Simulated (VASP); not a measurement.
ZrS2, 3 atoms in the cell. The cell holds a slab with vacuum, 3 atoms: a = 3.649 Å, b = 3.649 Å, c = 32.000 Å, α = 90.00°, β = 90.00°, γ = 120.00°. 

```yaml
Program: VASP 6.6.1
Task: single point
Functional: PBE
Dispersion: D3(BJ)
Potentials_or_basis: VASP PAW PBE potentials, release 64 (Zr_sv, S)
Cutoff: 400 eV
k_mesh: 9 × 9 × 1
Occupations: gaussian, width 0.02 eV
Spin: no spin polarisation
Dipole_correction: yes
k_mesh_for_the_DOS: 14 × 14 × 1
Occupations_for_the_DOS: tetrahedron
Further_INCAR_settings: ALGO = Normal; EDIFF = 1e-06; NELMDL = -8
```

Potentials or basis: VASP PAW PBE potentials, release 64 (Zr_sv, S).

Launch:

```sh
$ cat potpaw_PBE.64/Zr_sv/POTCAR potpaw_PBE.64/S/POTCAR > POTCAR
$ cp INCAR.step1 INCAR
$ cp KPOINTS.step1 KPOINTS
$ mpirun -np 1 vasp_std > vasp.out
$ cp INCAR.step2 INCAR
$ cp KPOINTS.step2 KPOINTS
$ mpirun -np 1 vasp_std > vasp.out
```

Hardware: 1 thread of AMD EPYC 9R45 96-Core Processor (Zen 5), on a shared host.

Task: Estimate the wall time of this run.

Result: Wall time 110 s on 1 thread of AMD EPYC 9R45 96-Core Processor (Zen 5) (shared host), peak memory 0.33 GiB. Counts: k points 24.
